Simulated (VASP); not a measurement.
# VPtO2 (R-3m) in VASP: further runs

Runs on VPtO2. Level: r2SCAN. Tasks: single point, relaxation of cell and atoms.

All numbers are computed with VASP 6.6.1; they aren't measurements. Logs are shortened: lines on timing, memory, paths and dates and some standing lists are left out, and cuts for length are marked.

**1. The cell of the first run**

It takes space group R-3m (No. 166, trigonal). Conventional cell: a = 2.781 Å, b = 2.781 Å, c = 19.131 Å, α = 90.00°, β = 90.00°, γ = 120.00°. Within 2.8 Å of Pt (site symmetry -3m) lie 2 O at 2.04 Å and 6 Pt at 2.78 Å. O (site symmetry 3m) has 3 V at 1.97 Å and 1 Pt at 2.04 Å within 2.6 Å. V (site symmetry -3m) has 6 O at 1.97 Å within 2.6 Å.

**2. Single point, r2SCAN**

POSCAR

```
VPtO2
1.0
    2.7810354817      0.0000002695      0.0000000763
   -1.3905179743      2.4084472412      0.0000006955
   -1.3905179937      0.8028137147      6.3770088685
Pt O V
1 2 1
Direct
    0.0000000000      0.0000000000      0.0000000000
    0.1065678172      0.8934321828      0.3197034516
    0.8934321828      0.1065678172      0.6802965484
    0.5000000000      0.5000000000      0.5000000000
```

INCAR.step1

```
SYSTEM = VPtO2
PREC = Accurate
ENCUT = 520
ISMEAR = 1
SIGMA = 0.0137
LREAL = .False.
LASPH = .True.
NELM = 100
NBANDS = 26
GGA = PE
ALGO = Normal
EDIFF = 1E-4
LWAVE = .True.
LCHARG = .False.
```

INCAR.step2

```
SYSTEM = VPtO2
PREC = Accurate
ENCUT = 520
EDIFF = 1E-7
ISMEAR = 1
SIGMA = 0.0137
LREAL = .False.
LASPH = .True.
NELM = 100
ALGO = Normal
ISIF = 2
LWAVE = .False.
LCHARG = .False.
METAGGA = R2SCAN
LMIXTAU = .True.
NBANDS = 26
ISTART = 1
```

KPOINTS

```
regular mesh
0
Gamma
  8 8 8
  0 0 0
```

Potentials or basis: VASP PAW PBE potentials, release 64 (Pt, O, V_sv).

On the command line:

```bash
$ cat potpaw_PBE.64/Pt/POTCAR potpaw_PBE.64/O/POTCAR potpaw_PBE.64/V_sv/POTCAR > POTCAR
$ cp INCAR.step1 INCAR
$ mpirun -np 1 vasp_std > vasp.out
$ cp INCAR.step2 INCAR
$ mpirun -np 1 vasp_std > vasp.out
```

OUTCAR:

```text
SYSTEM = VPtO2
   PREC = Accurate
   ENCUT = 520
   EDIFF = 1E-7
   ISMEAR = 1
   LREAL = .False.
   LASPH = .True.
   NELM = 100
   ISIF = 2
   METAGGA = R2SCAN
   ISTART = 1

 ion  position               nearest neighbor table
   1  0.000  0.000  0.000-   2 2.04   3 2.04
   2  0.107  0.893  0.320-   4 1.97   4 1.97   4 1.97   1 2.04
   3  0.893  0.107  0.680-   4 1.97   4 1.97   4 1.97   1 2.04
   4  0.500  0.500  0.500-   3 1.97   2 1.97   2 1.97   3 1.97   2 1.97   3 1.97

  LATTYP: Found a trigonal (rhomboedric) cell.
 ALAT       =     6.5760392532
 COS(alpha) =     0.9105759634

  Lattice vectors:

 A1 = (  -0.0000000194,  -1.6056335265,   6.3770081730)
 A2 = (   1.3905174880,   0.8028139842,   6.3770089448)
 A3 = (  -1.3905179937,   0.8028137147,   6.3770088685)

Analysis of symmetry for initial positions (statically):
=====================================================================
 Subroutine PRICEL returns:
 Original cell was already a primitive cell.

 Routine SETGRP: Setting up the symmetry group for a
 trigonal (rhombohedral) supercell.

 Subroutine GETGRP returns: Found 12 space group operations
 (whereof 12 operations were pure point group operations)
 out of a pool of 12 trial point group operations.

The static configuration has the point symmetry D_3d.

Analysis of symmetry for dynamics (positions and initial velocities):
=====================================================================
 Subroutine PRICEL returns:
 Original cell was already a primitive cell.

 Routine SETGRP: Setting up the symmetry group for a
 trigonal (rhombohedral) supercell.

 Subroutine GETGRP returns: Found 12 space group operations
 (whereof 12 operations were pure point group operations)
 out of a pool of 12 trial point group operations.

The dynamic configuration has the point symmetry D_3d.

 Subroutine INISYM returns: Found 12 space group operations
 (whereof 12 operations are pure point group operations),
 and found     1 'primitive' translations

----------------------------------------------------------------------------------------

                                     Primitive cell

  volume of cell :      42.7131

  direct lattice vectors                    reciprocal lattice vectors
     2.781035482  0.000000270  0.000000076     0.359578275  0.207602645  0.052271185
[... 89 lines left out ...]
   NELM   =    100;   NELMIN=  2; NELMDL=  0     # of ELM steps
   EDIFF  = 0.1E-06   stopping-criterion for ELM
   LREAL  =      F    real-space projection
   EDIFFG = 0.1E-05   stopping-criterion for IOM
   NSW    =      0    number of steps for IOM
   IBRION =     -1    ionic relax: 0-MD 1-quasi-New 2-CG
   NFREE  =      0    steps in history (QN), initial steepest desc. (CG)
   ISIF   =      2    stress and relaxation
   ISYM   =      2    0-nonsym 1-usesym 2-fastsym
   POTIM  = 0.5000    time-step for ionic-motion
   TEBEG  =    0.0;   TEEND  =   0.0 temperature during run
   PSTRESS=    0.0 pullay stress
   NELECT =      35.0000    total number of electrons
   NUPDOWN=      -1.0000    fix difference up-down
   EMIN   =  10.00;   EMAX   =-10.00  energy-range for DOS
   EFERMI =   0.00;   METHOD = LEGACY
   ISMEAR =     1;   SIGMA  =   0.01  broadening in eV -4-tet -1-fermi 0-gaus
   EFERMI_NEDOS =   21; number of points for ismear=-14 and -15
   IALGO  =     38    algorithm
   IMIX   =      4    mixing-type and parameters
     AMIX     =   0.40;   BMIX     =  1.00
     AMIX_MAG =   1.60;   BMIX_MAG =  1.00
  volume/ion in A,a.u.               =      10.68        72.06
  Fermi-wavevector in a.u.,A,eV,Ry     =   1.531948  2.894961 31.931021  2.346864
  Thomas-Fermi vector in A             =   2.639222
   LORBIT       =      0    0 simple, 1 ext, 2 COOP (PROOUT), +10 PAW based schemes
   METAGGA = R2SCAN    functional components
   LHFCALC =     F    Hartree Fock is set to
   AEXX    =    0.0000 exact exchange contribution
   IVDW    =     0    specifies the selected vdW correction
   LEPSILON=     F    determine dielectric tensor
   LRPA    =     F    only Hartree local field effects (RPA)
 non-spin polarized calculation
 Methfessel and Paxton  Order N= 1 SIGMA  =   0.01
  energy-cutoff  :      520.00
  volume of cell :       42.71
 maximum number of plane-waves:      1166
 NGX is ok and might be reduce to    24
   NGX = 11   NGY = 11   NGZ = 25

 number of electron      35.0000001 magnetization

 Free energy of the ion-electron system (eV)
  ---------------------------------------------------
  ext. energy  EPLUGINS =         0.00000000
  ---------------------------------------------------
  free energy    TOTEN  =       -84.27539840 eV

  energy without entropy =      -84.27545034  energy(sigma->0) =      -84.27541571

 E-fermi :   9.0211     XC(G=0): -13.5576

 val. band max:        9.0098885673   @ k =  -0.3750   0.2500   0.0000
 cond. band min:       9.0292845031   @ k =  -0.3750   0.1250   0.0000
 fundamental gap:      0.0193959357
 Fermi energy:         9.0211364124

 k-point     1 :       0.0000    0.0000    0.0000
  band No.  band energies     occupation
      1     -58.9974      2.00000
      2     -31.6682      2.00000
      3     -31.5358      2.00000
      4     -31.5358      2.00000
      5     -13.4926      2.00000
      6     -12.1592      2.00000
[... 685 lines left out ...]
     25      19.5936      0.00000
     26      22.4633      0.00000

 [... further k-points ...]

------------------------ aborting loop because EDIFF is reached ----------------------------------------

  FORCE on cell =-STRESS in cart. coord.  units (eV):
  Direction    XX          YY          ZZ          XY          YZ          ZX
  --------------------------------------------------------------------------------------
  -------------------------------------------------------------------------------------
  Total        0.2791751      0.2791751      0.5862025     -0.0000000     -0.0000001     -0.0000000
  in kB       10.4719259     10.4719259     21.9885986     -0.0000000     -0.0000035     -0.0000003
  external PRESSURE =      14.3108168 kB  Pullay stress =       0.0000000 kB

 VOLUME and BASIS-vectors are now :
 -----------------------------------------------------------------------------
  energy-cutoff  :      520.00
  volume of cell :       42.71
      direct lattice vectors                 reciprocal lattice vectors
     2.781035482  0.000000270  0.000000076     0.359578275  0.207602645  0.052271185
    -1.390517974  2.408447241  0.000000695    -0.000000039  0.415205268 -0.052270985
    -1.390517994  0.802813715  6.377008868    -0.000000004 -0.000000048  0.156813336

 POSITION                                       TOTAL-FORCE (eV/Angst)
 -----------------------------------------------------------------------------------
      0.00000      0.00000      0.00000        -0.000000      0.000000     -0.000000
     -1.39052      2.40845      2.03875         0.000000      0.000000     -0.001447
      1.39052      0.80281      4.33826        -0.000000     -0.000000      0.001447
     -0.00000      1.60563      3.18850        -0.000000      0.000000     -0.000000
 -----------------------------------------------------------------------------------
    total drift:                                0.000000      0.000000     -0.000000

  FREE ENERGIE OF THE ION-ELECTRON SYSTEM (eV)
  ---------------------------------------------------
  free  energy   TOTEN  =       -84.2753983998 eV

  energy  without entropy=      -84.2754503425  energy(sigma->0) =      -84.27541571
```

OSZICAR.step1:

```text
N       E                     dE             d eps       ncg     rms          rms(c)
DAV:   1     0.356500464132E+03    0.35650E+03   -0.19804E+04  3500   0.140E+03
DAV:   2    -0.179995040330E+02   -0.37450E+03   -0.35752E+03  3714   0.415E+02
DAV:   3    -0.369279530413E+02   -0.18928E+02   -0.18625E+02  3902   0.101E+02
DAV:   4    -0.371074630877E+02   -0.17951E+00   -0.17931E+00  3662   0.104E+01
DAV:   5    -0.371089538122E+02   -0.14907E-02   -0.14906E-02  3692   0.994E-01    0.335E+01
DAV:   6    -0.349143868920E+02    0.21946E+01   -0.45163E+01  4290   0.545E+01    0.238E+01
DAV:   7    -0.357693024754E+02   -0.85492E+00   -0.87914E+01  3784   0.669E+01    0.298E+01
DAV:   8    -0.329629738670E+02    0.28063E+01   -0.38979E+00  3568   0.145E+01    0.171E+01
DAV:   9    -0.310032886229E+02    0.19597E+01   -0.83340E+00  3700   0.163E+01    0.238E+00
DAV:  10    -0.309721862055E+02    0.31102E-01   -0.14753E-01  3502   0.316E+00    0.125E+00
DAV:  11    -0.309693035406E+02    0.28827E-02   -0.31948E-02  3656   0.131E+00    0.302E-01
DAV:  12    -0.309686749759E+02    0.62856E-03   -0.29253E-03  3558   0.442E-01    0.169E-01
DAV:  13    -0.309687131643E+02   -0.38188E-04   -0.48898E-04  3060   0.140E-01
   1 F= -.30968713E+02 E0= -.30968706E+02  d E =-.228392E-04
```

Wall time 4.3 min (1 thread of Intel Xeon Platinum 8488C (Sapphire Rapids), shared host); peak memory 0.22 GiB.

What came out:

- Free energy: -84.2754 eV
- Pressure: 1.4 GPa
- Band gap on the k mesh: zero (an odd number of electrons rules out a gap without spin polarisation)

Stress tensor (GPa, compression positive):
```
1.05 0.00 0.00
0.00 1.05 0.00
0.00 0.00 2.20
```

Caveat: the PAW data sets were made with another functional, which shifts forces and pressure a little; spin-orbit coupling is left out, which moves the levels of the heavy elements; an odd number of electrons without spin polarisation forces a metal; a magnetic or distorted state may lie lower; the run has no spin polarisation; semilocal functionals often make such compounds metallic where correlation or magnetic order opens a gap, which also shifts bond lengths. With open d or f shells a metallic result of r2SCAN can be an artefact of self-interaction; +U or a hybrid may open a gap.

**3. Relaxation of cell and atoms, r2SCAN**

This run uses another cell than the first one, of 11.67 Å³/atom.

POSCAR

```
VPtO2
1.0
    2.9785509000      0.0000000000      0.0000000000
   -1.4892759500      2.5795036500      0.0000000000
   -1.4892759500      0.8598308500      6.0732120700
Pt O V
1 2 1
Direct
    0.0000000000      0.0000000000      0.0000000000
    0.1112000000      0.8888000000      0.3336000000
    0.8888000000      0.1112000000      0.6664000000
    0.5000000000      0.5000000000      0.5000000000
```

INCAR.step1

```
PREC     = Accurate       # precision mode
ENCUT    = 600            # plane-wave cutoff, eV
ISMEAR   = 1              # smearing method
SIGMA    = 0.0137         # smearing width, eV
LREAL    = F              # projectors in reciprocal space
LASPH    = T              # aspherical terms in the spheres
NELM     = 100            # most SCF steps
GGA      = PE             # functional
ALGO     = Normal         # electronic algorithm
EDIFF    = 1E-4           # SCF threshold, eV
LWAVE    = T              # write WAVECAR
LCHARG   = F              # write CHGCAR
```

INCAR.step2

```
PREC     = Accurate       # precision mode
ENCUT    = 600            # plane-wave cutoff, eV
EDIFF    = 1E-7           # SCF threshold, eV
ISMEAR   = 1              # smearing method
SIGMA    = 0.0137         # smearing width, eV
LREAL    = F              # projectors in reciprocal space
LASPH    = T              # aspherical terms in the spheres
NELM     = 100            # most SCF steps
ALGO     = Normal         # electronic algorithm
ISIF     = 3              # what is computed and relaxed
LWAVE    = F              # write WAVECAR
LCHARG   = F              # write CHGCAR
METAGGA  = R2SCAN         # meta-GGA
LMIXTAU  = T            
IBRION   = 2              # ionic algorithm
NSW      = 100            # ionic steps
EDIFFG   = -0.01          # ionic threshold
ISTART   = 1
```

KPOINTS

```
regular mesh
0
Gamma
  8 8 8
```

Potentials or basis: VASP PAW PBE potentials, release 64 (Pt, O, V_sv).

On the command line:

```bash
$ cat potpaw_PBE.64/Pt/POTCAR potpaw_PBE.64/O/POTCAR potpaw_PBE.64/V_sv/POTCAR > POTCAR
$ cp INCAR.step1 INCAR
$ mpirun -np 1 vasp_std > vasp.out
$ cp INCAR.step2 INCAR
$ mpirun -np 1 vasp_std > vasp.out
```

OUTCAR:

```text
PREC = Accurate
   ENCUT = 600
   EDIFF = 1E-7
   ISMEAR = 1
   LREAL = F
   LASPH = T
   NELM = 100
   ISIF = 3
   METAGGA = R2SCAN
   IBRION = 2
   NSW = 100
   EDIFFG = -0.01
   ISTART = 1

 ion  position               nearest neighbor table
   1  0.000  0.000  0.000-   2 2.03   3 2.03
   2  0.111  0.889  0.334-   4 1.99   4 1.99   4 1.99   1 2.03
   3  0.889  0.111  0.666-   4 1.99   4 1.99   4 1.99   1 2.03
   4  0.500  0.500  0.500-   2 1.99   3 1.99   3 1.99   2 1.99   2 1.99   3 1.99

  LATTYP: Found a trigonal (rhomboedric) cell.
 ALAT       =     6.3119851705
 COS(alpha) =     0.8886606196

  Lattice vectors:

 A1 = (  -1.4892759500,   0.8598308500,   6.0732120700)
 A2 = (  -0.0000000000,  -1.7196728000,   6.0732120700)
 A3 = (   1.4892749500,   0.8598308500,   6.0732120700)

Analysis of symmetry for initial positions (statically):
=====================================================================
 Subroutine PRICEL returns:
 Original cell was already a primitive cell.

 Routine SETGRP: Setting up the symmetry group for a
 trigonal (rhombohedral) supercell.

 Subroutine GETGRP returns: Found 12 space group operations
[... 278 lines left out ...]
  free  energy   TOTEN  =       -84.1109719005 eV

  energy  without entropy=      -84.1110164231  energy(sigma->0) =      -84.11098674

[... ionic steps 4 to 10 ...]

--------------------------------------- Ionic step       11  -------------------------------------------

 number of electron      35.0000003 magnetization

------------------------ aborting loop because EDIFF is reached ----------------------------------------
[... 71 lines left out ...]
--------------------------------------- Ionic step       13  -------------------------------------------

 number of electron      35.0000002 magnetization

 Free energy of the ion-electron system (eV)
  ---------------------------------------------------
  ext. energy  EPLUGINS =         0.00000000
  ---------------------------------------------------
  free energy    TOTEN  =       -84.29095923 eV

  energy without entropy =      -84.29096207  energy(sigma->0) =      -84.29096018

 E-fermi :   8.9525     XC(G=0): -13.5311

 val. band max:        8.9432829976   @ k =  -0.3750   0.2500   0.0000
 cond. band min:       8.9592907269   @ k =   0.1250   0.0000   0.2500
 fundamental gap:      0.0160077293
 Fermi energy:         8.9524570760

 k-point     1 :       0.0000    0.0000    0.0000
  band No.  band energies     occupation
      1     -59.0665      2.00000
      2     -31.7343      2.00000
      3     -31.6057      2.00000
      4     -31.6057      2.00000
      5     -13.5186      2.00000
      6     -12.1990      2.00000
[... 565 lines left out ...]
     20       9.7572      0.00000
     21      11.8942      0.00000

 [... further k-points ...]

------------------------ aborting loop because EDIFF is reached ----------------------------------------

  FORCE on cell =-STRESS in cart. coord.  units (eV):
  Direction    XX          YY          ZZ          XY          YZ          ZX
  --------------------------------------------------------------------------------------
  -------------------------------------------------------------------------------------
  Total        0.0213277      0.0213278      0.0302543     -0.0000000     -0.0000000     -0.0000000
  in kB        0.7968203      0.7968218      1.1303224     -0.0000001     -0.0000007     -0.0000001
  external PRESSURE =       0.9079882 kB  Pullay stress =       0.0000000 kB
[... 19 lines left out ...]
  FREE ENERGIE OF THE ION-ELECTRON SYSTEM (eV)
  ---------------------------------------------------
  free  energy   TOTEN  =       -84.2909592284 eV

  energy  without entropy=      -84.2909620734  energy(sigma->0) =      -84.29096018

 reached required accuracy - stopping structural energy minimisation
```

Run time: 35 min. Hardware: 1 thread of Intel Xeon Platinum 8488C (Sapphire Rapids), shared host; peak memory 0.26 GiB.

What came out:

| Item | Value |
| --- | --- |
| Free energy | -84.2910 eV |
| Relaxed volume | 10.72 Å³/atom |
| Relaxed cell | a = 2.783 Å, b = 2.783 Å, c = 6.591 Å, α = 77.81°, β = 102.19°, γ = 120.00° |
| Space group after relaxing (to 0.1 Å) | R-3m (No. 166) |
| Energy gained by relaxing | 107.1 meV/atom |
| Ionic steps | 13 |
| Pressure after relaxing | 0.1 GPa |
| Band gap on the k mesh | zero (an odd number of electrons rules out a gap without spin polarisation) |

Step by step:
```tsv
step	energy change (eV)	largest force (eV/Å)	pressure (GPa)	volume (Å³)
1	0.0000	0.3374	-8.14	46.66
2	-0.2484	1.3904	8.70	42.72
3	-0.2484	1.4151	9.20	42.63
4	-0.3807	0.9673	6.48	42.33
5	-0.3949	0.7376	5.53	42.18
6	-0.4248	0.2397	-0.70	43.10
7	-0.4251	0.1938	-1.25	43.19
8	-0.4276	0.1000	-0.43	43.04
9	-0.4280	0.0522	-0.03	42.96
10	-0.4282	0.0283	-0.08	42.95
11	-0.4284	0.0073	-0.16	42.93
12	-0.4284	0.0098	-0.17	42.93
13	-0.4284	0.0012	0.09	42.88
```

Final structure:
```yaml
crystal:
  lattice:
    - [2.78320, 0.00000, 0.00000]
    - [-1.39160, 2.41032, 0.00000]
    - [-1.39160, 0.80344, 6.39257]
  atoms:
    - { symbol: Pt, position: [0.00000, 0.00000, 0.00000] }
    - { symbol: O, position: [0.10660, 0.89340, 0.31980] }
    - { symbol: O, position: [0.89340, 0.10660, 0.68020] }
    - { symbol: V, position: [0.50000, 0.50000, 0.50000] }
```

Caveat: the PAW data sets were made with another functional, which shifts forces and pressure a little; spin-orbit coupling is left out, which moves the levels of the heavy elements; an odd number of electrons without spin polarisation forces a metal; a magnetic or distorted state may lie lower; the run has no spin polarisation; semilocal functionals often make such compounds metallic where correlation or magnetic order opens a gap, which also shifts bond lengths. With open d or f shells a metallic result of r2SCAN can be an artefact of self-interaction; +U or a hybrid may open a gap.
